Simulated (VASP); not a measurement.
# La in VASP: single point with PBE

Aim: the single point of La with PBE.

Program: VASP 6.6.1. These are calculated values, not measurements. Logs are shortened: lines on timing, memory, paths and dates and some standing lists are left out, and cuts for length are marked.

**1. The cell of the first run**

The cell holds a sublattice, 1 atom: a = 3.964 Å, b = 3.964 Å, c = 5.900 Å, α = 109.63°, β = 109.63°, γ = 90.00°.

**2. Single point, PBE**

Input file INCAR:

```
ALGO = Normal
EDIFF = 1E-6
ENCUT = 400
GGA = PE
GGA_COMPAT = False
ISIF = 2
ISMEAR = 0
LASPH = True
LCHARG = False
LMAXMIX = 6
LREAL = False
LWAVE = False
NBANDS = 12
NELM = 200
PREC = Accurate
SIGMA = 0.1
```

Input file KPOINTS:

```
k-points
0
Gamma
  10 10 10
```

Input file POSCAR:

```
La
1.0
    0.0000000000     -3.9642840000      0.0000000000
    3.9642840000      0.0000000000      0.0000000000
   -1.9821420000      1.9821420000      5.1920270000
La
1
Direct
    0.5000000000      0.5000000000      0.0000000000
```

Potentials or basis: VASP PAW PBE potentials, release 64 (La).

Launch:

```console
$ cat potpaw_PBE.64/La/POTCAR > POTCAR
$ mpirun -np 1 vasp_std > vasp.out
```

OUTCAR:

```text
EDIFF = 1E-6
   ENCUT = 400
   GGA = PE
   ISIF = 2
   ISMEAR = 0
   LASPH = True
   LREAL = False
   NELM = 200
   PREC = Accurate

 ion  position               nearest neighbor table
   1  0.500  0.500  0.000-

  LATTYP: Found a body centered tetragonal cell.
 ALAT       =     3.9642840000
 C/A-ratio  =     2.6194021417

  Lattice vectors:

 A1 = (  -1.9821420000,  -1.9821420000,  -5.1920270000)
 A2 = (   1.9821420000,   1.9821420000,  -5.1920270000)
 A3 = (   1.9821420000,  -1.9821420000,   5.1920270000)

Analysis of symmetry for initial positions (statically):
=====================================================================
 Subroutine PRICEL returns:
 Original cell was already a primitive cell.

 Routine SETGRP: Setting up the symmetry group for a
 body centered tetragonal supercell.

 Subroutine GETGRP returns: Found 16 space group operations
 (whereof 16 operations were pure point group operations)
 out of a pool of 16 trial point group operations.

The static configuration has the point symmetry D_4h.

Analysis of symmetry for dynamics (positions and initial velocities):
=====================================================================
 Subroutine PRICEL returns:
 Original cell was already a primitive cell.

 Routine SETGRP: Setting up the symmetry group for a
 body centered tetragonal supercell.

 Subroutine GETGRP returns: Found 16 space group operations
 (whereof 16 operations were pure point group operations)
 out of a pool of 16 trial point group operations.

The dynamic configuration has the point symmetry D_4h.

 Subroutine INISYM returns: Found 16 space group operations
 (whereof 16 operations are pure point group operations),
 and found     1 'primitive' translations

----------------------------------------------------------------------------------------

                                     Primitive cell

  volume of cell :      81.5955

  direct lattice vectors                    reciprocal lattice vectors
     0.000000000 -3.964284000  0.000000000     0.000000000 -0.252252361  0.096301502
     3.964284000  0.000000000  0.000000000     0.252252361  0.000000000  0.096301502
    -1.982142000  1.982142000  5.192027000     0.000000000  0.000000000  0.192603005

  length of vectors
     3.964284000  3.964284000  5.900416781     0.270009691  0.270009691  0.192603005

  position of ions in fractional coordinates (direct lattice)
     0.500000000  0.500000000  0.000000000

  ion indices of the primitive-cell ions
   primitive index   ion index
                 1           1

----------------------------------------------------------------------------------------

 KPOINTS: k-points

Automatic generation of k-mesh.
 Grid dimensions read from file:
 generate k-points for:   10   10   10

 Generating k-lattice:

  Cartesian coordinates                     Fractional coordinates (reciprocal lattice)
     0.000000000 -0.025225236  0.009630150     0.100000000  0.000000000 -0.000000000
     0.025225236  0.000000000  0.009630150     0.000000000  0.100000000 -0.000000000
     0.000000000  0.000000000  0.019260300     0.000000000  0.000000000  0.100000000

  Length of vectors
     0.027000969  0.027000969  0.019260300

  Shift w.r.t. Gamma in fractional coordinates (k-lattice)
     0.000000000  0.000000000  0.000000000

 Subroutine IBZKPT returns following result:
 ===========================================

 Found    102 irreducible k-points:

 Following reciprocal coordinates:
            Coordinates               Weight
  0.000000  0.000000  0.000000      1.000000
  0.100000  0.000000  0.000000      8.000000
  0.200000  0.000000  0.000000      8.000000
  0.300000  0.000000 -0.000000      8.000000
  0.400000  0.000000 -0.000000      8.000000
  0.500000  0.000000 -0.000000      4.000000
[... 16 lines left out ...]
  0.300000  0.300000 -0.000000      8.000000
  0.400000  0.300000 -0.000000     16.000000
 [... further k-points ...]
   k-points           NKPTS =    102   k-points in BZ     NKDIM =    102   number of bands    NBANDS=     12
   number of dos      NEDOS =    301   number of ions     NIONS =      1
   total plane-waves  NPLWV =  31360
   dimension x,y,z NGX =    28 NGY =   28 NGZ =   40
   dimension x,y,z NGXF=    56 NGYF=   56 NGZF=   80
   ions per type =               1
   NGX,Y,Z   is equivalent  to a cutoff of  11.74, 11.74, 11.27 a.u.
   NGXF,Y,Z  is equivalent  to a cutoff of  23.48, 23.48, 22.54 a.u.
 SYSTEM =  unknown system
   PREC   = accura    normal or accurate (medium, high low for compatibility)
   ISTART =      0    job   : 0-new  1-cont  2-samecut
   ICHARG =      2    charge: 1-file 2-atom 10-const
   ISPIN  =      1    spin polarized calculation?
   LNONCOLLINEAR =      F non collinear calculations
   LSORBIT =      F    spin-orbit coupling
   LASPH  =      T    aspherical Exc in radial PAW
   ENCUT  =  400.0 eV  29.40 Ry    5.42 a.u.   6.46  6.46  9.62*2*pi/ulx,y,z
   NELM   =    200;   NELMIN=  2; NELMDL= -5     # of ELM steps
   EDIFF  = 0.1E-05   stopping-criterion for ELM
   LREAL  =      F    real-space projection
   EDIFFG = 0.1E-04   stopping-criterion for IOM
   NSW    =      0    number of steps for IOM
   IBRION =     -1    ionic relax: 0-MD 1-quasi-New 2-CG
   NFREE  =      0    steps in history (QN), initial steepest desc. (CG)
   ISIF   =      2    stress and relaxation
   ISYM   =      2    0-nonsym 1-usesym 2-fastsym
   POTIM  = 0.5000    time-step for ionic-motion
   TEBEG  =    0.0;   TEEND  =   0.0 temperature during run
   PSTRESS=    0.0 pullay stress
   NELECT =      11.0000    total number of electrons
   NUPDOWN=      -1.0000    fix difference up-down
   EMIN   =  10.00;   EMAX   =-10.00  energy-range for DOS
   EFERMI =   0.00;   METHOD = LEGACY
   ISMEAR =     0;   SIGMA  =   0.10  broadening in eV -4-tet -1-fermi 0-gaus
   EFERMI_NEDOS =   21; number of points for ismear=-14 and -15
   IALGO  =     38    algorithm
   IMIX   =      4    mixing-type and parameters
     AMIX     =   0.40;   BMIX     =  1.00
     AMIX_MAG =   1.60;   BMIX_MAG =  1.00
  volume/ion in A,a.u.               =      81.60       550.63
  Fermi-wavevector in a.u.,A,eV,Ry     =   0.839428  1.586289  9.587206  0.704640
  Thomas-Fermi vector in A             =   1.953645
   LORBIT       =      0    0 simple, 1 ext, 2 COOP (PROOUT), +10 PAW based schemes
   GGA     = PE    functional components
   LHFCALC =     F    Hartree Fock is set to
   AEXX    =    0.0000 exact exchange contribution
   IVDW    =     0    specifies the selected vdW correction
   LEPSILON=     F    determine dielectric tensor
   LRPA    =     F    only Hartree local field effects (RPA)
 non-spin polarized calculation
 Gauss-broadening in eV      SIGMA  =   0.10
  energy-cutoff  :      400.00
  volume of cell :       81.60
 maximum number of plane-waves:      1517
 NGX is ok and might be reduce to    28
   NGX = 13   NGY = 13   NGZ = 19

 number of electron      11.0000000 magnetization

 Free energy of the ion-electron system (eV)
  ---------------------------------------------------
  ext. energy  EPLUGINS =         0.00000000
  ---------------------------------------------------
  free energy    TOTEN  =        -3.32423543 eV

  energy without entropy =       -3.29630476  energy(sigma->0) =       -3.31027009

 E-fermi :   2.2368     XC(G=0):  -6.6866

 val. band max:        2.2294641987   @ k =   0.2000   0.0000   0.4000
 cond. band min:       2.2458036530   @ k =   0.1000   0.1000   0.1000
 fundamental gap:      0.0163394543
 Fermi energy:         2.2367928537

 k-point     1 :       0.0000    0.0000    0.0000
  band No.  band energies     occupation
      1     -31.8259      2.00000
      2     -15.5553      2.00000
      3     -15.1531      2.00000
      4     -15.1531      2.00000
      5      -0.1428      2.00000
      6       1.8637      2.00000
      7       2.1852      1.53449
      8       2.7455      0.00000
      9       2.7821      0.00000
     10       2.9139      0.00000
     11       2.9142      0.00000
     12       2.9977      0.00000

 k-point     2 :       0.1000    0.0000    0.0000
  band No.  band energies     occupation
      1     -31.8230      2.00000
      2     -15.5518      2.00000
      3     -15.1941      2.00000
      4     -15.1497      2.00000
      5       0.0093      2.00000
      6       1.9563      1.99993
      7       2.2574      0.77111
      8       2.7420      0.00000
      9       2.7808      0.00000
     10       2.9132      0.00000
     11       2.9196      0.00000
     12       2.9808      0.00000

 k-point     3 :       0.2000    0.0000    0.0000
  band No.  band energies     occupation
      1     -31.8154      2.00000
      2     -15.5427      2.00000
      3     -15.2995      2.00000
      4     -15.1409      2.00000
      5       0.4197      2.00000
      6       2.1508      1.77609
      7       2.4636      0.00134
      8       2.7243      0.00000
      9       2.7830      0.00000
     10       2.8950      0.00000
     11       2.9326      0.00000
     12       2.9681      0.00000

 k-point     4 :       0.3000    0.0000   -0.0000
  band No.  band energies     occupation
      1     -31.8061      2.00000
      2     -15.5314      2.00000
      3     -15.4260      2.00000
      4     -15.1300      2.00000
      5       0.9618      2.00000
      6       2.2646      0.69373
      7       2.6226      0.00000
      8       2.7425      0.00000
      9       2.7917      0.00000
     10       2.8535      0.00000
     11       2.9480      0.00000
     12       2.9554      0.00000

 k-point     5 :       0.4000    0.0000   -0.0000
  band No.  band energies     occupation
      1     -31.7985      2.00000
      2     -15.5269      2.00000
      3     -15.5209      2.00000
      4     -15.1211      2.00000
      5       1.4339      2.00000
      6       2.1638      1.69776
      7       2.7685      0.00000
      8       2.7872      0.00000
      9       2.7980      0.00000
     10       2.8686      0.00000
     11       2.9364      0.00000
     12       2.9557      0.00000
[... 228 lines left out ...]
      1     -31.7959      2.00000
      2     -15.5165      2.00000
      3     -15.4104      2.00000
      4     -15.2725      2.00000
      5       1.3662      2.00000
      6       2.6029      0.00000
      7       2.6656      0.00000
      8       2.7168      0.00000
      9       2.7697      0.00000
     10       2.7883      0.00000
     11       2.9254      0.00000
     12       2.9450      0.00000

 k-point    22 :      -0.2000    0.2000    0.0000
  band No.  band energies     occupation
      1     -31.8051      2.00000
      2     -15.5282      2.00000
      3     -15.2898      2.00000
      4     -15.2808      2.00000
      5       0.8776      2.00000
      6       2.5196      0.00006
      7       2.6076      0.00000
      8       2.7140      0.00000
      9       2.7565      0.00000
     10       2.8411      0.00000
     11       2.9311      0.00000
     12       2.9417      0.00000

 k-point    23 :       0.3000    0.3000   -0.0000
  band No.  band energies     occupation
      1     -31.7866      2.00000
      2     -15.5072      2.00000
      3     -15.4000      2.00000
      4     -15.3926      2.00000
      5       1.9096      2.00000
      6       2.3480      0.11567
      7       2.7642      0.00000
      8       2.7771      0.00000
      9       2.8046      0.00000
     10       2.8821      0.00000
     11       2.9120      0.00000
     12       2.9378      0.00000

 k-point    24 :       0.4000    0.3000   -0.0000
  band No.  band energies     occupation
      1     -31.7791      2.00000
      2     -15.4972      2.00000
      3     -15.4932      2.00000
      4     -15.3847      2.00000
      5       1.9153      1.99999
      6       2.3011      0.36284
      7       2.7776      0.00000
      8       2.7912      0.00000
      9       2.8376      0.00000
     10       2.8969      0.00000
     11       2.9436      0.00000
     12       2.9559      0.00000

 [... further k-points ...]

------------------------ aborting loop because EDIFF is reached ----------------------------------------

  FORCE on cell =-STRESS in cart. coord.  units (eV):
  Direction    XX          YY          ZZ          XY          YZ          ZX
  --------------------------------------------------------------------------------------
  -------------------------------------------------------------------------------------
  Total       -2.2953175     -2.2953175     -1.9610109      0.0000000      0.0000000     -0.0000000
  in kB      -45.0699303    -45.0699303    -38.5056200      0.0000000      0.0000000     -0.0000000
  external PRESSURE =     -42.8818269 kB  Pullay stress =       0.0000000 kB

 VOLUME and BASIS-vectors are now :
 -----------------------------------------------------------------------------
  energy-cutoff  :      400.00
  volume of cell :       81.60
      direct lattice vectors                 reciprocal lattice vectors
     0.000000000 -3.964284000  0.000000000     0.000000000 -0.252252361  0.096301502
     3.964284000  0.000000000  0.000000000     0.252252361  0.000000000  0.096301502
    -1.982142000  1.982142000  5.192027000     0.000000000  0.000000000  0.192603005

 POSITION                                       TOTAL-FORCE (eV/Angst)
 -----------------------------------------------------------------------------------
      1.98214     -1.98214      0.00000         0.000000      0.000000      0.000000
 -----------------------------------------------------------------------------------
    total drift:                                0.000000     -0.000000     -0.000000

  FREE ENERGIE OF THE ION-ELECTRON SYSTEM (eV)
  ---------------------------------------------------
  free  energy   TOTEN  =        -3.3242354300 eV

  energy  without entropy=       -3.2963047575  energy(sigma->0) =       -3.31027009
```

Run time: 2.2 min. Hardware: 1 thread of Intel Xeon 8259CL, shared host; peak memory 0.24 GiB.

What came out:

```yaml
Free_energy: -3.3242 eV
Pressure: -4.3 GPa
Band_gap_on_the_k_mesh: zero (an odd number of electrons rules out a gap without spin polarisation)
```

Stress tensor (GPa, compression positive):
```
-4.51  0.00  0.00
 0.00 -4.51  0.00
 0.00  0.00 -3.85
```

Levels at points of the mesh, in eV from the Fermi level:
```
           k point  band 2  band 3  band 4  band 5  band 6  band 7  band 8  band 9
(0.00, 0.00, 0.00)  -17.79  -17.39  -17.39   -2.38   -0.37   -0.05    0.51    0.55
(0.50, 0.00, 0.00)  -17.80  -17.76  -17.35   -0.63   -0.12    0.51    0.54    0.57
(0.50, 0.50, 0.00)  -17.75  -17.75  -17.71   -0.81    0.29    0.56    0.57    0.58
(0.00, 0.00, 0.50)  -17.80  -17.39  -17.39   -1.69   -0.44   -0.04    0.57    0.61
```

Caveat: spin-orbit coupling is left out, which moves the levels of the heavy elements.
